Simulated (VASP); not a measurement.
# AlGa3Sb2 (R-3m) in VASP: a series of runs

AlGa3Sb2 is run at these levels: PBE; tasks: single point.

All numbers are computed with VASP 6.6.1; they aren't measurements. Logs are shortened: lines on timing, memory, paths and dates and some standing lists are left out, and cuts for length are marked.

## 1. The cell of the first run

Symmetry: R-3m, No. 166, trigonal system. Conventional cell: a = 5.375 Å, b = 5.375 Å, c = 16.834 Å, α = 90.00°, β = 90.00°, γ = 120.00°. Al (site symmetry -3m) has 2 Ga at 2.70 Å and 6 Sb at 3.10 Å within 3.6 Å. Ga (site symmetry 3m) has 1 Al at 2.70 Å and 1 Sb at 2.83 Å and 6 Ga at 3.11 Å within 3.6 Å. Within 3.8 Å of Ga (site symmetry -3m) lie 2 Sb at 2.89 Å and 6 Ga at 3.11 Å. Sb (site symmetry 3m) has 2 Ga at 2.83 to 2.89 Å and 3 Al at 3.10 Å and 3 Sb at 3.11 Å within 3.7 Å.

The cell was generated, and may not be a known phase.

## 2. Single point, PBE

The input, INCAR:

```
ALGO = Normal
EDIFF = 1E-6
ENCUT = 500
GGA = PE
GGA_COMPAT = F
ISIF = 2
ISMEAR = 0
LASPH = T
LCHARG = F
LREAL = F
LWAVE = F
NBANDS = 35
NELM = 120
PREC = Accurate
SIGMA = 0.2
```

The input, KPOINTS:

```
k-points
0
Gamma
  3 3 3
```

The input, POSCAR:

```
AlGa3Sb2
1.0
    2.6873972118      1.5515695037      5.6114296612
   -2.6873972118      1.5515695037      5.6114296612
    0.0000000000     -3.1031390073      5.6114296612
Al Ga Sb
1 3 2
Direct
    0.5000000000      0.5000000000      0.5000000000
    0.6600950200      0.6600950200      0.6600950200
    0.3399049800      0.3399049800      0.3399049800
    0.0000000000      0.0000000000      0.0000000000
    0.8282518672      0.8282518672      0.8282518672
    0.1717481328      0.1717481328      0.1717481328
```

Potentials or basis: VASP PAW PBE potentials, release 64 (Al, Ga_d, Sb).

On the command line:

```
> cat potpaw_PBE.64/Al/POTCAR potpaw_PBE.64/Ga_d/POTCAR potpaw_PBE.64/Sb/POTCAR > POTCAR
> mpirun -np 1 vasp_std > vasp.out
```

OUTCAR:

```text
EDIFF = 1E-6
   ENCUT = 500
   GGA = PE
   ISIF = 2
   ISMEAR = 0
   LASPH = T
   LREAL = F
   NELM = 120
   PREC = Accurate

 ion  position               nearest neighbor table
   1  0.500  0.500  0.500-   2 2.70   3 2.70   6 3.10   6 3.10   5 3.10   5 3.10   6 3.10   5 3.10

   2  0.660  0.660  0.660-   1 2.70   5 2.83
   3  0.340  0.340  0.340-   1 2.70   6 2.83
   4  0.000  0.000  0.000-   5 2.89   6 2.89
   5  0.828  0.828  0.828-   2 2.83   4 2.89   1 3.10   1 3.10   1 3.10   6 3.11   6 3.11   6 3.11

   6  0.172  0.172  0.172-   3 2.83   4 2.89   1 3.10   1 3.10   1 3.10   5 3.11   5 3.11   5 3.11

  LATTYP: Found a trigonal (rhomboedric) cell.
 ALAT       =     6.4123018130
 COS(alpha) =     0.6487099821

  Lattice vectors:

 A1 = (   2.6873972118,   1.5515695037,   5.6114296612)
 A2 = (  -2.6873972118,   1.5515695037,   5.6114296612)
 A3 = (   0.0000000000,  -3.1031390073,   5.6114296612)

Analysis of symmetry for initial positions (statically):
=====================================================================
 Subroutine PRICEL returns:
 Original cell was already a primitive cell.

 Routine SETGRP: Setting up the symmetry group for a
 trigonal (rhombohedral) supercell.

 Subroutine GETGRP returns: Found 12 space group operations
 (whereof 12 operations were pure point group operations)
 out of a pool of 12 trial point group operations.

The static configuration has the point symmetry D_3d.

Analysis of symmetry for dynamics (positions and initial velocities):
=====================================================================
 Subroutine PRICEL returns:
 Original cell was already a primitive cell.

 Routine SETGRP: Setting up the symmetry group for a
 trigonal (rhombohedral) supercell.

 Subroutine GETGRP returns: Found 12 space group operations
 (whereof 12 operations were pure point group operations)
 out of a pool of 12 trial point group operations.

The dynamic configuration has the point symmetry D_3d.

 Subroutine INISYM returns: Found 12 space group operations
 (whereof 12 operations are pure point group operations),
 and found     1 'primitive' translations

----------------------------------------------------------------------------------------

                                     Primitive cell

  volume of cell :     140.3873

  direct lattice vectors                    reciprocal lattice vectors
     2.687397212  1.551569504  5.611429661     0.186053628  0.107418112  0.059402568
    -2.687397212  1.551569504  5.611429661    -0.186053628  0.107418112  0.059402568
     0.000000000 -3.103139007  5.611429661     0.000000000 -0.214836224  0.059402568

  length of vectors
     6.412301813  6.412301813  6.412301813     0.222897439  0.222897439  0.222897439

  position of ions in fractional coordinates (direct lattice)
     0.500000000  0.500000000  0.500000000
     0.660095020  0.660095020  0.660095020
     0.339904980  0.339904980  0.339904980
     0.000000000  0.000000000  0.000000000
     0.828251867  0.828251867  0.828251867
     0.171748133  0.171748133  0.171748133

  ion indices of the primitive-cell ions
   primitive index   ion index
                 1           1
                 2           2
                 3           3
                 4           4
                 5           5
                 6           6

----------------------------------------------------------------------------------------

 KPOINTS: k-points

Automatic generation of k-mesh.
 Grid dimensions read from file:
 generate k-points for:    3    3    3

 Generating k-lattice:

  Cartesian coordinates                     Fractional coordinates (reciprocal lattice)
     0.062017876  0.035806037  0.019800856     0.333333333 -0.000000000  0.000000000
    -0.062017876  0.035806037  0.019800856    -0.000000000  0.333333333  0.000000000
     0.000000000 -0.071612075  0.019800856     0.000000000  0.000000000  0.333333333

  Length of vectors
     0.074299146  0.074299146  0.074299146

  Shift w.r.t. Gamma in fractional coordinates (k-lattice)
     0.000000000  0.000000000  0.000000000

 Subroutine IBZKPT returns following result:
 ===========================================

 Found      6 irreducible k-points:

 Following reciprocal coordinates:
            Coordinates               Weight
  0.000000  0.000000  0.000000      1.000000
  0.333333 -0.000000 -0.000000      6.000000
  0.333333  0.333333 -0.000000      6.000000
 -0.333333  0.333333  0.000000      6.000000
  0.333333  0.333333  0.333333      2.000000
 -0.333333  0.333333  0.333333      6.000000
   k-points           NKPTS =      6   k-points in BZ     NKDIM =      6   number of bands    NBANDS=     35
   number of dos      NEDOS =    301   number of ions     NIONS =      6
   total plane-waves  NPLWV = 110592
   dimension x,y,z NGX =    48 NGY =   48 NGZ =   48
   dimension x,y,z NGXF=    96 NGYF=   96 NGZF=   96
   ions per type =               1   3   2
   NGX,Y,Z   is equivalent  to a cutoff of  12.44, 12.44, 12.44 a.u.
   NGXF,Y,Z  is equivalent  to a cutoff of  24.89, 24.89, 24.89 a.u.
 SYSTEM =  unknown system
   PREC   = accura    normal or accurate (medium, high low for compatibility)
   ISTART =      0    job   : 0-new  1-cont  2-samecut
   ICHARG =      2    charge: 1-file 2-atom 10-const
   ISPIN  =      1    spin polarized calculation?
   LNONCOLLINEAR =      F non collinear calculations
   LSORBIT =      F    spin-orbit coupling
   LASPH  =      T    aspherical Exc in radial PAW
   ENCUT  =  500.0 eV  36.75 Ry    6.06 a.u.  11.69 11.69 11.69*2*pi/ulx,y,z
   NELM   =    120;   NELMIN=  2; NELMDL= -5     # of ELM steps
   EDIFF  = 0.1E-05   stopping-criterion for ELM
   LREAL  =      F    real-space projection
   EDIFFG = 0.1E-04   stopping-criterion for IOM
   NSW    =      0    number of steps for IOM
   IBRION =     -1    ionic relax: 0-MD 1-quasi-New 2-CG
   NFREE  =      0    steps in history (QN), initial steepest desc. (CG)
   ISIF   =      2    stress and relaxation
   ISYM   =      2    0-nonsym 1-usesym 2-fastsym
   POTIM  = 0.5000    time-step for ionic-motion
   TEBEG  =    0.0;   TEEND  =   0.0 temperature during run
   PSTRESS=    0.0 pullay stress
   NELECT =      52.0000    total number of electrons
   NUPDOWN=      -1.0000    fix difference up-down
   EMIN   =  10.00;   EMAX   =-10.00  energy-range for DOS
   EFERMI =   0.00;   METHOD = LEGACY
   ISMEAR =     0;   SIGMA  =   0.20  broadening in eV -4-tet -1-fermi 0-gaus
   EFERMI_NEDOS =   21; number of points for ismear=-14 and -15
   IALGO  =     38    algorithm
   IMIX   =      4    mixing-type and parameters
     AMIX     =   0.40;   BMIX     =  1.00
     AMIX_MAG =   1.60;   BMIX_MAG =  1.00
  volume/ion in A,a.u.               =      23.40       157.90
  Fermi-wavevector in a.u.,A,eV,Ry     =   1.175709  2.221769 18.807232  1.382293
  Thomas-Fermi vector in A             =   2.312085
   LORBIT       =      0    0 simple, 1 ext, 2 COOP (PROOUT), +10 PAW based schemes
   GGA     = PE    functional components
   LHFCALC =     F    Hartree Fock is set to
   AEXX    =    0.0000 exact exchange contribution
   IVDW    =     0    specifies the selected vdW correction
   LEPSILON=     F    determine dielectric tensor
   LRPA    =     F    only Hartree local field effects (RPA)
 non-spin polarized calculation
 Gauss-broadening in eV      SIGMA  =   0.20
  energy-cutoff  :      500.00
  volume of cell :      140.39
 maximum number of plane-waves:      3582
   NGX = 23   NGY = 23   NGZ = 23

 number of electron      51.9999995 magnetization

 Free energy of the ion-electron system (eV)
  ---------------------------------------------------
  ext. energy  EPLUGINS =         0.00000000
  ---------------------------------------------------
  free energy    TOTEN  =       -19.86157169 eV

  energy without entropy =      -19.78277722  energy(sigma->0) =      -19.82217445

 E-fermi :   6.0215     XC(G=0): -10.0650

 val. band max:        6.0189863610   @ k =  -0.3333   0.3333   0.0000
 cond. band min:       6.1658242631   @ k =  -0.3333   0.3333   0.3333
 fundamental gap:      0.1468379021
 Fermi energy:         6.0215493039

 k-point     1 :       0.0000    0.0000    0.0000
  band No.  band energies     occupation
      1      -8.8286      2.00000
      2      -8.7671      2.00000
      3      -8.7671      2.00000
      4      -8.7548      2.00000
      5      -8.7548      2.00000
      6      -8.7120      2.00000
[... 27 lines left out ...]
     34      13.0185      0.00000
     35      13.1104      0.00000

 k-point     2 :       0.3333   -0.0000   -0.0000
  band No.  band energies     occupation
      1      -8.8185      2.00000
      2      -8.8004      2.00000
      3      -8.7849      2.00000
      4      -8.7633      2.00000
      5      -8.7518      2.00000
      6      -8.7406      2.00000
[... 27 lines left out ...]
     34      10.6736      0.00000
     35      11.4624      0.00000

 k-point     3 :       0.3333    0.3333   -0.0000
  band No.  band energies     occupation
      1      -8.8181      2.00000
      2      -8.7974      2.00000
      3      -8.7849      2.00000
      4      -8.7618      2.00000
      5      -8.7530      2.00000
      6      -8.7405      2.00000
[... 27 lines left out ...]
     34      10.4762      0.00000
     35      10.7607      0.00000

 k-point     4 :      -0.3333    0.3333    0.0000
  band No.  band energies     occupation
      1      -8.8206      2.00000
      2      -8.8185      2.00000
      3      -8.8184      2.00000
      4      -8.7561      2.00000
      5      -8.7553      2.00000
      6      -8.7309      2.00000
[... 27 lines left out ...]
     34      11.0673      0.00000
     35      11.2596      0.00000

 k-point     5 :       0.3333    0.3333    0.3333
  band No.  band energies     occupation
      1      -8.8178      2.00000
      2      -8.7671      2.00000
      3      -8.7671      2.00000
      4      -8.7541      2.00000
      5      -8.7541      2.00000
      6      -8.7130      2.00000
[... 27 lines left out ...]
     34      10.8777      0.00000
     35      10.8777      0.00000

 k-point     6 :      -0.3333    0.3333    0.3333
  band No.  band energies     occupation
      1      -8.8169      2.00000
      2      -8.7946      2.00000
      3      -8.7849      2.00000
      4      -8.7622      2.00000
      5      -8.7518      2.00000
      6      -8.7406      2.00000
[... 27 lines left out ...]
     34      10.5208      0.00000
     35      11.0797      0.00000

------------------------ aborting loop because EDIFF is reached ----------------------------------------

  FORCE on cell =-STRESS in cart. coord.  units (eV):
  Direction    XX          YY          ZZ          XY          YZ          ZX
  --------------------------------------------------------------------------------------
  -------------------------------------------------------------------------------------
  Total        0.0490237      0.0490237      0.4043188      0.0000000      0.0000000      0.0000000
  in kB        0.5594850      0.5594850      4.6143087      0.0000000      0.0000000      0.0000000
  external PRESSURE =       1.9110929 kB  Pullay stress =       0.0000000 kB

 VOLUME and BASIS-vectors are now :
 -----------------------------------------------------------------------------
  energy-cutoff  :      500.00
  volume of cell :      140.39
      direct lattice vectors                 reciprocal lattice vectors
     2.687397212  1.551569504  5.611429661     0.186053628  0.107418112  0.059402568
    -2.687397212  1.551569504  5.611429661    -0.186053628  0.107418112  0.059402568
     0.000000000 -3.103139007  5.611429661     0.000000000 -0.214836224  0.059402568

 POSITION                                       TOTAL-FORCE (eV/Angst)
 -----------------------------------------------------------------------------------
      0.00000      0.00000      8.41714         0.000000     -0.000000      0.000000
      0.00000      0.00000     11.11223        -0.000000     -0.000000     -0.016438
      0.00000      0.00000      5.72206        -0.000000      0.000000      0.016438
      0.00000      0.00000      0.00000        -0.000000     -0.000000      0.000000
      0.00000      0.00000     13.94303        -0.000000     -0.000000     -0.001522
      0.00000      0.00000      2.89126        -0.000000      0.000000      0.001522
 -----------------------------------------------------------------------------------
    total drift:                               -0.000000      0.000000     -0.000000

  FREE ENERGIE OF THE ION-ELECTRON SYSTEM (eV)
  ---------------------------------------------------
  free  energy   TOTEN  =       -19.8615716926 eV

  energy  without entropy=      -19.7827772156  energy(sigma->0) =      -19.82217445
```

Wall time 39 s (1 thread of Intel Xeon (Emerald Rapids), shared host); peak memory 0.32 GiB.

Results:

```yaml
Free_energy: -19.8616 eV
Pressure: 0.2 GPa
Largest_force: 0.016 eV/Å
Band_gap_on_the_k_mesh: zero (bands 26 and 27 overlap by 0.58 eV)
```

Forces in eV/Å, atoms in the order of the input:
```
Al   0.000  0.000  0.000
Ga   0.000  0.000 -0.016
Ga   0.000  0.000  0.016
Ga   0.000  0.000  0.000
Sb   0.000  0.000 -0.002
Sb   0.000  0.000  0.002
```

Stress tensor (GPa, compression positive):
```
0.06 0.00 0.00
0.00 0.06 0.00
0.00 0.00 0.46
```

Caveat: the k points lie up to 0.47 Å⁻¹ apart, too coarse for converged energies and pressures of a metal; semilocal functionals underestimate gaps, and a narrow one can read as zero; spin-orbit coupling is left out, which moves the levels of the heavy elements.

## 3. Single point, PBE

This run uses another cell than the first one, of 21.87 Å³/atom.

The input, INCAR:

```
ALGO     = Normal         # electronic algorithm
EDIFF    = 1E-6           # SCF threshold, eV
ENCUT    = 500            # plane-wave cutoff, eV
GGA      = PE             # functional
GGA_COMPAT= F            
ISIF     = 2              # what is computed and relaxed
ISMEAR   = 0              # smearing method
LASPH    = T              # aspherical terms in the spheres
LCHARG   = F              # write CHGCAR
LREAL    = F              # projectors in reciprocal space
LWAVE    = F              # write WAVECAR
NBANDS   = 35             # bands
NELM     = 120            # most SCF steps
PREC     = Accurate       # precision mode
SIGMA    = 0.2            # smearing width, eV
```

The input, KPOINTS:

```
k-points
0
Gamma
  4 4 4
```

The input, POSCAR:

```
AlGa3Sb2
1.0
    2.6803724825      1.5475137759      5.2716161402
   -2.6803724825      1.5475137759      5.2716161402
    0.0000000000     -3.0950275470      5.2716161416
Al Ga Sb
1 3 2
Direct
    0.5000000000      0.5000000000      0.5000000000
    0.5000000000      0.5000000000      0.0000000000
    0.0000000000      0.5000000000      0.5000000000
    0.5000000000      0.0000000000      0.5000000000
    0.1203468041      0.1203468041      0.1203468041
    0.8796531959      0.8796531959      0.8796531959
```

Potentials or basis: VASP PAW PBE potentials, release 64 (Al, Ga_d, Sb).

On the command line:

```
> cat potpaw_PBE.64/Al/POTCAR potpaw_PBE.64/Ga_d/POTCAR potpaw_PBE.64/Sb/POTCAR > POTCAR
> mpirun -np 1 vasp_std > vasp.out
```

It took 2.5 min on 1 thread of Intel Xeon 8481C, shared host; peak memory 0.33 GiB.

It converged, with:

| Item | Value |
| --- | --- |
| Free energy | -19.7420 eV |
| Pressure | 0.1 GPa |
| Largest force | 0.037 eV/Å |
| Band gap on the k mesh | zero (bands 26 and 27 overlap by 3.07 eV) |

Forces on the atoms (eV/Å):
```
Al   0.000  0.000  0.000
Ga   0.000  0.000  0.000
Ga   0.000  0.000  0.000
Ga   0.000  0.000  0.000
Sb   0.000  0.000 -0.037
Sb   0.000  0.000  0.037
```

Stress tensor (GPa, compression positive):
```
-0.06  0.00  0.00
 0.00 -0.06  0.00
 0.00  0.00  0.51
```

Levels at points of the mesh, in eV from the Fermi level:
```tsv
k point	band 23	band 24	band 25	band 26	band 27	band 28	band 29	band 30
(0.00, 0.00, 0.00)	-3.16	-3.13	-3.13	-2.10	-2.10	-0.69	-0.29	-0.29
(0.50, 0.00, 0.00)	-3.96	-2.13	-1.79	0.96	1.13	1.23	2.19	2.99
(0.50, 0.50, 0.00)	-0.78	-0.78	-0.04	0.21	0.67	1.38	1.94	2.46
(0.50, 0.50, 0.50)	-3.49	-1.77	-0.65	-0.65	-0.22	0.20	0.69	0.69
```

Caveat: spin-orbit coupling is left out, which moves the levels of the heavy elements.

The gap in the log of VASP goes by the Fermi energy; the results here count the filled bands.